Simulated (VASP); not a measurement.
# WSeS in VASP: further runs

WSeS is run at these levels: PBE+D3(BJ); tasks: single point.

Everything below comes from runs of VASP 6.6.1. Logs are shortened: lines on timing, memory, paths and dates and some standing lists are left out, and cuts for length are marked.

## 1. The cell of the first run

The cell holds a slab with vacuum, 3 atoms: a = 3.350 Å, b = 3.350 Å, c = 32.000 Å, α = 90.00°, β = 90.00°, γ = 120.00°.

## 2. Single point, PBE+D3(BJ)

INCAR reads:

```
SYSTEM = WSeS
PREC = Accurate ; ENCUT = 400
EDIFF = 1E-6 ; ISMEAR = 0
SIGMA = 0.02 ; LREAL = .False.
LASPH = .True. ; NELM = 120
ALGO = Normal ; ISIF = 2
LWAVE = .False. ; LCHARG = .True.
LDIPOL = .True. ; IDIPOL = 3
DIPOL = 0.5 0.5 0.500 ; GGA = PE
IVDW = 12 ; LELF = .True.
LVHAR = .True. ; LVACPOTAV = .True.
NBANDS = 20 ; GGA_COMPAT = .False.
NELMDL = -8
```

KPOINTS reads:

```
Automatic mesh
0
Gamma
  12 12 1
  0 0 0
```

POSCAR reads:

```
WSeS
1.0
    3.3500000000      0.0000000000      0.0000000000
   -1.6750000000      2.9011851027      0.0000000000
    0.0000000000      0.0000000000     32.0000000000
W S Se
1 1 1
Direct
    0.0000000000      0.0000000000      0.5018806933
    0.3333333333      0.6666666667      0.5509274238
    0.3333333333      0.6666666667      0.4472399238
```

Potentials or basis: VASP PAW PBE potentials, release 64 (W_sv, S, Se).

Run with:

```
> cat potpaw_PBE.64/W_sv/POTCAR potpaw_PBE.64/S/POTCAR potpaw_PBE.64/Se/POTCAR > POTCAR
> mpirun -np 1 vasp_std > vasp.out
```

OUTCAR:

```text
SYSTEM = WSeS
   PREC = Accurate
   ENCUT = 400
   EDIFF = 1E-6
   ISMEAR = 0
   LREAL = .False.
   LASPH = .True.
   NELM = 120
   ISIF = 2
   GGA = PE
   IVDW = 12
   NELMDL = -8
 IVDW          = 12

 ion  position               nearest neighbor table
   1  0.000  0.000  0.502-   2 2.49   2 2.49   2 2.49   3 2.61   3 2.61   3 2.61
   2  0.333  0.667  0.551-   1 2.49   1 2.49   1 2.49
   3  0.333  0.667  0.447-   1 2.61   1 2.61   1 2.61

  LATTYP: Found a hexagonal cell.
 ALAT       =     3.3500000000
 C/A-ratio  =     9.5522388060

  Lattice vectors:

 A1 = (   3.3500000000,   0.0000000000,   0.0000000000)
 A2 = (  -1.6750000000,   2.9011851027,   0.0000000000)
 A3 = (   0.0000000000,   0.0000000000,  32.0000000000)

Analysis of symmetry for initial positions (statically):
=====================================================================
 Subroutine PRICEL returns:
 Original cell was already a primitive cell.

 Routine SETGRP: Setting up the symmetry group for a
 hexagonal supercell.

 Subroutine GETGRP returns: Found  6 space group operations
 (whereof  6 operations were pure point group operations)
 out of a pool of 24 trial point group operations.

The static configuration has the point symmetry C_3v.

Analysis of symmetry for dynamics (positions and initial velocities):
=====================================================================
 Subroutine PRICEL returns:
 Original cell was already a primitive cell.

 Routine SETGRP: Setting up the symmetry group for a
 hexagonal supercell.

 Subroutine GETGRP returns: Found  6 space group operations
 (whereof  6 operations were pure point group operations)
 out of a pool of 24 trial point group operations.

The dynamic configuration has the point symmetry C_3v.

 Subroutine INISYM returns: Found  6 space group operations
 (whereof  6 operations are pure point group operations),
 and found     1 'primitive' translations

----------------------------------------------------------------------------------------

                                     Primitive cell

  volume of cell :     311.0070

  direct lattice vectors                    reciprocal lattice vectors
     3.350000000  0.000000000  0.000000000     0.298507463  0.172343364  0.000000000
    -1.675000000  2.901185103  0.000000000     0.000000000  0.344686728  0.000000000
     0.000000000  0.000000000 32.000000000     0.000000000  0.000000000  0.031250000

  length of vectors
     3.350000000  3.350000000 32.000000000     0.344686728  0.344686728  0.031250000

  position of ions in fractional coordinates (direct lattice)
     0.000000000  0.000000000  0.501880693
     0.333333333  0.666666667  0.550927424
     0.333333333  0.666666667  0.447239924

  ion indices of the primitive-cell ions
   primitive index   ion index
                 1           1
                 2           2
                 3           3

----------------------------------------------------------------------------------------

 KPOINTS: Automatic mesh

Automatic generation of k-mesh.
 Grid dimensions read from file:
 generate k-points for:   12   12    1

 Generating k-lattice:

  Cartesian coordinates                     Fractional coordinates (reciprocal lattice)
     0.024875622  0.014361947  0.000000000     0.083333333  0.000000000  0.000000000
     0.000000000  0.028723894  0.000000000     0.000000000  0.083333333  0.000000000
     0.000000000  0.000000000  0.031250000     0.000000000  0.000000000  1.000000000

  Length of vectors
     0.028723894  0.028723894  0.031250000

  Shift w.r.t. Gamma in fractional coordinates (k-lattice)
     0.000000000  0.000000000  0.000000000

 Subroutine IBZKPT returns following result:
 ===========================================

 Found     19 irreducible k-points:

 Following reciprocal coordinates:
            Coordinates               Weight
  0.000000  0.000000  0.000000      1.000000
  0.083333 -0.000000  0.000000      6.000000
  0.166667  0.000000  0.000000      6.000000
  0.250000  0.000000  0.000000      6.000000
  0.333333  0.000000  0.000000      6.000000
  0.416667  0.000000  0.000000      6.000000
[... 11 lines left out ...]
  0.333333  0.250000  0.000000     12.000000
  0.333333  0.333333  0.000000      2.000000
   k-points           NKPTS =     19   k-points in BZ     NKDIM =     19   number of bands    NBANDS=     20
   number of dos      NEDOS =    301   number of ions     NIONS =      3
   total plane-waves  NPLWV = 120960
   dimension x,y,z NGX =    24 NGY =   24 NGZ =  210
   dimension x,y,z NGXF=    48 NGYF=   48 NGZF=  420
   ions per type =               1   1   1
   NGX,Y,Z   is equivalent  to a cutoff of  11.91, 11.91, 10.91 a.u.
   NGXF,Y,Z  is equivalent  to a cutoff of  23.82, 23.82, 21.82 a.u.
 SYSTEM =  WSeS
   PREC   = accura    normal or accurate (medium, high low for compatibility)
   ISTART =      0    job   : 0-new  1-cont  2-samecut
   ICHARG =      2    charge: 1-file 2-atom 10-const
   ISPIN  =      1    spin polarized calculation?
   LNONCOLLINEAR =      F non collinear calculations
   LSORBIT =      F    spin-orbit coupling
   LASPH  =      T    aspherical Exc in radial PAW
   ENCUT  =  400.0 eV  29.40 Ry    5.42 a.u.   5.46  5.46 52.18*2*pi/ulx,y,z
   NELM   =    120;   NELMIN=  2; NELMDL= -8     # of ELM steps
   EDIFF  = 0.1E-05   stopping-criterion for ELM
   LREAL  =      F    real-space projection
   EDIFFG = 0.1E-04   stopping-criterion for IOM
   NSW    =      0    number of steps for IOM
   IBRION =     -1    ionic relax: 0-MD 1-quasi-New 2-CG
   NFREE  =      0    steps in history (QN), initial steepest desc. (CG)
   ISIF   =      2    stress and relaxation
   ISYM   =      2    0-nonsym 1-usesym 2-fastsym
   POTIM  = 0.5000    time-step for ionic-motion
   TEBEG  =    0.0;   TEEND  =   0.0 temperature during run
   PSTRESS=    0.0 pullay stress
   NELECT =      26.0000    total number of electrons
   NUPDOWN=      -1.0000    fix difference up-down
   EMIN   =  10.00;   EMAX   =-10.00  energy-range for DOS
   EFERMI =   0.00;   METHOD = LEGACY
   ISMEAR =     0;   SIGMA  =   0.02  broadening in eV -4-tet -1-fermi 0-gaus
   EFERMI_NEDOS =   21; number of points for ismear=-14 and -15
   IALGO  =     38    algorithm
   IMIX   =      4    mixing-type and parameters
     AMIX     =   0.40;   BMIX     =  1.00
     AMIX_MAG =   1.60;   BMIX_MAG =  1.00
  volume/ion in A,a.u.               =     103.67       699.59
  Fermi-wavevector in a.u.,A,eV,Ry     =   0.715829  1.352720  6.971774  0.512411
  Thomas-Fermi vector in A             =   1.804091
   LORBIT       =      0    0 simple, 1 ext, 2 COOP (PROOUT), +10 PAW based schemes
   GGA     = PE    functional components
   LHFCALC =     F    Hartree Fock is set to
   AEXX    =    0.0000 exact exchange contribution
   IVDW    =    12    specifies the selected vdW correction
   LEPSILON=     F    determine dielectric tensor
   LRPA    =     F    only Hartree local field effects (RPA)
 non-spin polarized calculation
 Gauss-broadening in eV      SIGMA  =   0.02
  energy-cutoff  :      400.00
  volume of cell :      311.01
 maximum number of plane-waves:      5757
 NGX is ok and might be reduce to    24
   NGX = 11   NGY = 11   NGZ =105

 number of electron      25.9999997 magnetization

 dipolmoment           0.000000      0.000000      0.037662 electrons x Angstroem

 Free energy of the ion-electron system (eV)
  ---------------------------------------------------
  ext. energy  EPLUGINS =         0.00000000
  ---------------------------------------------------
  free energy    TOTEN  =       -22.46852186 eV

  energy without entropy =      -22.46852186  energy(sigma->0) =      -22.46852186

 E-fermi :  -3.1394     XC(G=0):  -2.4336

 val. band max:       -3.2643542879   @ k =   0.0000   0.0000   0.0000
 cond. band min:      -1.7922714427   @ k =   0.3333   0.3333   0.0000
 fundamental gap:      1.4720828452
 Fermi energy:        -3.1393969302

 k-point     1 :       0.0000    0.0000    0.0000
  band No.  band energies     occupation
      1     -77.5057      2.00000
      2     -41.6499      2.00000
      3     -41.5873      2.00000
      4     -41.5873      2.00000
      5     -17.5237      2.00000
      6     -16.2345      2.00000
[... 12 lines left out ...]
     19       1.6947      0.00000
     20       2.0404      0.00000

 k-point     2 :       0.0833   -0.0000    0.0000
  band No.  band energies     occupation
      1     -77.5052      2.00000
      2     -41.6477      2.00000
      3     -41.5996      2.00000
      4     -41.5903      2.00000
      5     -17.4316      2.00000
      6     -16.1909      2.00000
[... 12 lines left out ...]
     19       1.9095      0.00000
     20       2.1748      0.00000

 k-point     3 :       0.1667    0.0000    0.0000
  band No.  band energies     occupation
      1     -77.5038      2.00000
      2     -41.6418      2.00000
      3     -41.6332      2.00000
      4     -41.5983      2.00000
      5     -17.1685      2.00000
      6     -16.0675      2.00000
[... 12 lines left out ...]
     19       2.4094      0.00000
     20       2.5663      0.00000

 k-point     4 :       0.2500    0.0000    0.0000
  band No.  band energies     occupation
      1     -77.5019      2.00000
      2     -41.6787      2.00000
      3     -41.6338      2.00000
      4     -41.6092      2.00000
      5     -16.7764      2.00000
      6     -15.8870      2.00000
[... 314 lines left out ...]
 k-point    18 :       0.3333    0.2500    0.0000
  band No.  band energies     occupation
      1     -77.4975      2.00000
      2     -41.7373      2.00000
      3     -41.6833      2.00000
      4     -41.6147      2.00000
      5     -15.6413      2.00000
      6     -15.3704      2.00000
[... 12 lines left out ...]
     19       3.7982      0.00000
     20       5.2600      0.00000

 k-point    19 :       0.3333    0.3333    0.0000
  band No.  band energies     occupation
      1     -77.4973      2.00000
      2     -41.7226      2.00000
      3     -41.7056      2.00000
      4     -41.6136      2.00000
      5     -15.5695      2.00000
      6     -15.3342      2.00000
[... 12 lines left out ...]
     19       3.2045      0.00000
     20       5.6626      0.00000

------------------------ aborting loop because EDIFF is reached ----------------------------------------

 Edisp (eV)   -0.88917

 E8    (eV) :    -0.4116

  FORCE on cell =-STRESS in cart. coord.  units (eV):
  Direction    XX          YY          ZZ          XY          YZ          ZX
  --------------------------------------------------------------------------------------
  -------------------------------------------------------------------------------------
  Total      -4.66455    -4.66455    -3.93142     0.00000     0.00000     0.00000
  in kB     -24.02978   -24.02978   -20.25302     0.00000     0.00000     0.00000
  external pressure =      -22.77 kB  Pullay stress =        0.00 kB

 VOLUME and BASIS-vectors are now :
 -----------------------------------------------------------------------------
  energy-cutoff  :      400.00
  volume of cell :      311.01
      direct lattice vectors                 reciprocal lattice vectors
     3.350000000  0.000000000  0.000000000     0.298507463  0.172343364  0.000000000
    -1.675000000  2.901185103  0.000000000     0.000000000  0.344686728  0.000000000
     0.000000000  0.000000000 32.000000000     0.000000000  0.000000000  0.031250000

 POSITION                                       TOTAL-FORCE (eV/Angst)
 -----------------------------------------------------------------------------------
      0.00000      0.00000     16.06018         0.000000     -0.000000      0.016517
     -0.00000      1.93412     17.62968         0.000000     -0.000000     -1.186243
     -0.00000      1.93412     14.31168        -0.000000      0.000000      1.169726
 -----------------------------------------------------------------------------------
    total drift:                                0.000000     -0.000000     -0.000511

  FREE ENERGIE OF THE ION-ELECTRON SYSTEM (eV)
  ---------------------------------------------------
  free  energy   TOTEN  =       -23.3576966518 eV

  energy  without entropy=      -23.3576966518  energy(sigma->0) =      -23.35769665

 vacuum level on the upper side and lower side of the slab         2.520         1.819
```

Wall time 2.3 min (1 thread of Intel Xeon (Emerald Rapids), shared host); peak memory 0.38 GiB.

What came out:

* Free energy: -23.3577 eV
* Largest force: 1.186 eV/Å
* Band gap on the k mesh: 1.47 eV
* Dispersion energy per atom: -0.296 eV

Forces on the atoms (eV/Å):
```
W    0.000  0.000  0.017
S    0.000  0.000 -1.186
Se   0.000  0.000  1.170
```

Caveat: spin-orbit coupling is left out, which moves the levels of the heavy elements.

(Part 1 of 3 ends here.)
